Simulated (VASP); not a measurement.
# BN (Cm) in VASP: further runs, part 3 of 3

VASP 6.6.1. The steps go on from the part before.

### 4 Single point, PBE (the part above a cut slid along it)

File INCAR:

```
PREC = Accurate ; ENCUT = 520
EDIFF = 1E-7 ; ISMEAR = 0
SIGMA = 0.05 ; LREAL = False
LASPH = True ; NELM = 80
ALGO = Normal ; ISIF = 2
LWAVE = False ; LCHARG = False
GGA = PE ; NBANDS = 36
```

File KPOINTS:

```
Automatic mesh
0
Gamma
  10 10 2
```

File POSCAR:

```
BN
1.0
   -2.5539396017      0.0000000000      0.0000000000
    1.2769698009     -2.2117765748      0.0000000000
   -3.5117946493      2.0275355861     12.6805650000
B N
6 6
Direct
    0.1233711431      0.8766288569      0.2290413333
   -0.1821955236      1.1821955236      0.5623746667
   -0.4877621903      1.4877621903      0.8957080000
    0.6094878097      0.3905121903      0.0623746667
    0.3039211431      0.6960788569      0.3957080000
   -0.0016455236      1.0016455236      0.7290413333
    0.2377899703      0.7622100297      0.1042253333
   -0.0677766964      1.0677766964      0.4375586667
   -0.3733433631      1.3733433631      0.7708920000
   -0.1927933631      1.1927933631      0.9375586667
    0.4183399703      0.5816600297      0.2708920000
    0.1127733036      0.8872266964      0.6042253333
```

Potentials or basis: VASP PAW PBE potentials, release 64 (B, N).

Launch:

```console
$ cat potpaw_PBE.64/B/POTCAR potpaw_PBE.64/N/POTCAR > POTCAR
$ mpirun -np 1 vasp_std > vasp.out
```

OUTCAR:

```text
PREC = Accurate
   ENCUT = 520
   EDIFF = 1E-7
   ISMEAR = 0
   LREAL = False
   LASPH = True
   NELM = 80
   ISIF = 2
   GGA = PE

 ion  position               nearest neighbor table
   1  0.123  0.877  0.229-  11 1.57  11 1.57  11 1.57   7 1.58
   2  0.818  0.182  0.562-  12 1.57  12 1.57  12 1.57   8 1.58
   3  0.512  0.488  0.896-  10 1.57  10 1.57  10 1.57   9 1.58
   4  0.609  0.391  0.062-   7 1.57   7 1.57   7 1.57  10 1.63
   5  0.304  0.696  0.396-   8 1.57   8 1.57   8 1.57  11 1.58
   6  0.998  0.002  0.729-   9 1.57   9 1.57   9 1.57  12 1.58
   7  0.238  0.762  0.104-   4 1.57   4 1.57   4 1.57   1 1.58
   8  0.932  0.068  0.438-   5 1.57   5 1.57   5 1.57   2 1.58
   9  0.627  0.373  0.771-   6 1.57   6 1.57   6 1.57   3 1.58
  10  0.807  0.193  0.938-   3 1.57   3 1.57   3 1.57   4 1.63
  11  0.418  0.582  0.271-   1 1.57   1 1.57   1 1.57   5 1.58
  12  0.113  0.887  0.604-   2 1.57   2 1.57   2 1.57   6 1.58

  LATTYP: Found a base centered monoclinic cell.
 ALAT       =     4.4235531496
 B/A-ratio  =     0.5773502692
 C/A-ratio  =     2.8678117483
 COS(beta)  =    -0.0290465370

  Lattice vectors:

 A1 = (  -1.2769698009,   2.2117765748,   0.0000000000)
 A2 = (  -2.5539396017,   0.0000000000,   0.0000000000)
 A3 = (   0.3191147533,  -0.1842409887,  12.6805650000)

Analysis of symmetry for initial positions (statically):
=====================================================================
 Subroutine PRICEL returns:
 Original cell was already a primitive cell.

 Routine SETGRP: Setting up the symmetry group for a
 base centered monoclinic supercell.

 Subroutine GETGRP returns: Found  2 space group operations
 (whereof  2 operations were pure point group operations)
 out of a pool of  4 trial point group operations.

The static configuration has the point symmetry C_1h.

[... 158 lines left out ...]
   LHFCALC =     F    Hartree Fock is set to
   AEXX    =    0.0000 exact exchange contribution
   IVDW    =     0    specifies the selected vdW correction
   LEPSILON=     F    determine dielectric tensor
   LRPA    =     F    only Hartree local field effects (RPA)
 non-spin polarized calculation
 Gauss-broadening in eV      SIGMA  =   0.05
  energy-cutoff  :      520.00
  volume of cell :       71.63
 maximum number of plane-waves:      1946
   NGX =  9   NGY =  9   NGZ = 49

 number of electron      48.0000000 magnetization

 Free energy of the ion-electron system (eV)
  ---------------------------------------------------
  ext. energy  EPLUGINS =         0.00000000
  ---------------------------------------------------
  free energy    TOTEN  =      -104.12604440 eV

  energy without entropy =     -104.12604440  energy(sigma->0) =     -104.12604440

 E-fermi :   7.7275     XC(G=0): -12.7675

 val. band max:        7.4823606858   @ k =   0.0000   0.0000   0.0000
 cond. band min:      12.7644983587   @ k =   0.4000   0.3000   0.0000
 fundamental gap:      5.2821376729
 Fermi energy:         7.7275370301

 k-point     1 :       0.0000    0.0000    0.0000
  band No.  band energies     occupation
      1     -12.8532      2.00000
      2     -12.2125      2.00000
      3     -12.1765      2.00000
      4     -10.3969      2.00000
      5     -10.3578      2.00000
      6      -8.7423      2.00000
[... 925 lines left out ...]
     35      20.4327      0.00000
     36      21.0769      0.00000

 [... further k-points ...]

------------------------ aborting loop because EDIFF is reached ----------------------------------------

  FORCE on cell =-STRESS in cart. coord.  units (eV):
  Direction    XX          YY          ZZ          XY          YZ          ZX
  --------------------------------------------------------------------------------------
  -------------------------------------------------------------------------------------
  Total       -0.4967894      0.3534105      0.1971413      0.7362947      1.8214071     -3.1547697
  in kB      -11.1120045      7.9049588      4.4095857     16.4691733     40.7405714    -70.5647418
  external PRESSURE =       0.4008467 kB  Pullay stress =       0.0000000 kB

 VOLUME and BASIS-vectors are now :
 -----------------------------------------------------------------------------
  energy-cutoff  :      520.00
  volume of cell :       71.63
      direct lattice vectors                 reciprocal lattice vectors
    -2.553939602  0.000000000  0.000000000    -0.391551938 -0.226062617 -0.072291731
     1.276969801 -2.211776575  0.000000000     0.000000000 -0.452125233  0.072291731
    -3.511794649  2.027535586 12.680565000     0.000000000  0.000000000  0.078860839

 POSITION                                       TOTAL-FORCE (eV/Angst)
 -----------------------------------------------------------------------------------
      0.00000     -1.47452      2.90437        -0.073295      0.042317      0.074132
     -3.83091      0.73726      7.13123         0.000766     -0.000442      0.047708
     -3.83091      0.73726     11.35808         0.176289     -0.101780      0.016878
     -1.27697     -0.73726      0.79095        -1.578413      0.911297     -0.040612
     -1.27697     -0.73726      5.01780         0.000134     -0.000077      0.048580
     -5.10788      1.47452      9.24466         0.014343     -0.008281      0.051076
      0.00000     -1.47452      1.32164        -0.027655      0.015967      0.043829
     -3.83091      0.73726      5.54849        -0.000630      0.000364     -0.047713
     -3.83091      0.73726      9.77535         0.083050     -0.047949     -0.086041
     -5.10788      1.47452     11.88877         1.404484     -0.810879     -0.013817
     -1.27697     -0.73726      3.43506        -0.000505      0.000291     -0.045017
     -1.27697     -0.73726      7.66192         0.001431     -0.000826     -0.049003
 -----------------------------------------------------------------------------------
    total drift:                               -0.000165      0.000095     -0.000022

  FREE ENERGIE OF THE ION-ELECTRON SYSTEM (eV)
  ---------------------------------------------------
  free  energy   TOTEN  =      -104.1260444049 eV

  energy  without entropy=     -104.1260444049  energy(sigma->0) =     -104.12604440
```

stdout:

```text
POSCAR found type information on POSCAR B N
 POSCAR found :  2 types and      12 ions
 scaLAPACK will be used
 LDA part: xc-table for (Slater+PW92), standard interpolation
 POSCAR, INCAR and KPOINTS ok, starting setup
 FFT: planning ... GRIDC
 FFT: planning ... GRID_SOFT
 FFT: planning ... GRID
 WAVECAR not read
 entering main loop
```

It took 2.4 min on 1 thread of Intel Xeon Platinum 8124M at 3.00GHz (Skylake/Cascade Lake), shared host; peak memory 0.25 GiB.

Results:

| Item | Value |
| --- | --- |
| Free energy | -104.1260 eV |
| Pressure | 0.0 GPa |
| Largest force | 1.823 eV/Å |
| Band gap on the k mesh | 5.28 eV (least direct gap 7.53 eV) |

Forces in eV/Å, atoms in the order of the input:
```
B   -0.073  0.042  0.074
B    0.001  0.000  0.048
B    0.176 -0.102  0.017
B   -1.578  0.911 -0.041
B    0.000  0.000  0.049
B    0.014 -0.008  0.051
N   -0.028  0.016  0.044
N   -0.001  0.000 -0.048
N    0.083 -0.048 -0.086
N    1.404 -0.811 -0.014
N   -0.001  0.000 -0.045
N    0.001 -0.001 -0.049
```

Levels at points of the mesh, in eV from the valence-band top:
| k point | band 21 | band 22 | band 23 | band 24 | band 25 | band 26 | band 27 | band 28 |
| --- | --- | --- | --- | --- | --- | --- | --- | --- |
| (0.00, 0.00, 0.00) | -0.60 | -0.27 | -0.03 | 0.00 | 8.00 | 8.17 | 8.47 | 8.63 |
| (0.50, 0.00, 0.00) | -3.59 | -3.27 | -2.42 | -2.36 | 6.25 | 6.58 | 6.68 | 6.74 |
| (0.50, 0.50, 0.00) | -3.05 | -3.01 | -2.74 | -2.13 | 5.40 | 6.55 | 6.66 | 6.76 |
| (0.00, 0.00, 0.50) | -0.34 | -0.24 | -0.18 | -0.13 | 8.03 | 8.29 | 8.50 | 8.51 |
| (0.50, 0.00, 0.50) | -3.22 | -2.99 | -2.85 | -2.15 | 6.17 | 6.60 | 6.66 | 6.75 |
| (0.50, 0.50, 0.50) | -3.71 | -2.97 | -2.43 | -2.36 | 5.53 | 6.60 | 6.69 | 6.79 |

Caveat: the cell differs from its parent crystal (the part above a cut slid along it); forces of over 1 eV/Å act on the atoms, so gaps and moduli don't describe the material at rest. A k mesh can miss the band edges.

### 5 Summary

```tsv
cell	gap on the mesh (eV)	pressure (GPa)	largest force (eV/Å)
a = 2.554, b = 2.554, c = 12.940 Å, angles 99.9, 80.1, 120.0°, 12 atoms	2.71	0.3	1.53
a = 2.554, b = 2.554, c = 13.107 Å, angles 102.7, 77.3, 120.0°, 12 atoms	2.49	0.1	2.44
a = 2.554, b = 2.554, c = 13.313 Å, angles 105.3, 74.7, 120.0°, 12 atoms	5.28	0.0	1.82
```

Alike in all rows: task single point; level PBE; potentials or basis VASP PAW PBE potentials, release 64 (B, N); no spin polarisation; k mesh 10 × 10 × 2; cutoff (eV) 520; smearing gaussian 0.05 eV.

Caveats: forces of over 1 eV/Å act on the atoms, so gaps and moduli don't describe the material at rest; the stress differs along the axes, from -6 to 8 GPa (at least some runs); the stress differs along the axes, from -6 to 7 GPa (at least some runs).

Total energies depend on the potentials used, so only differences within one code and one set of settings carry meaning.
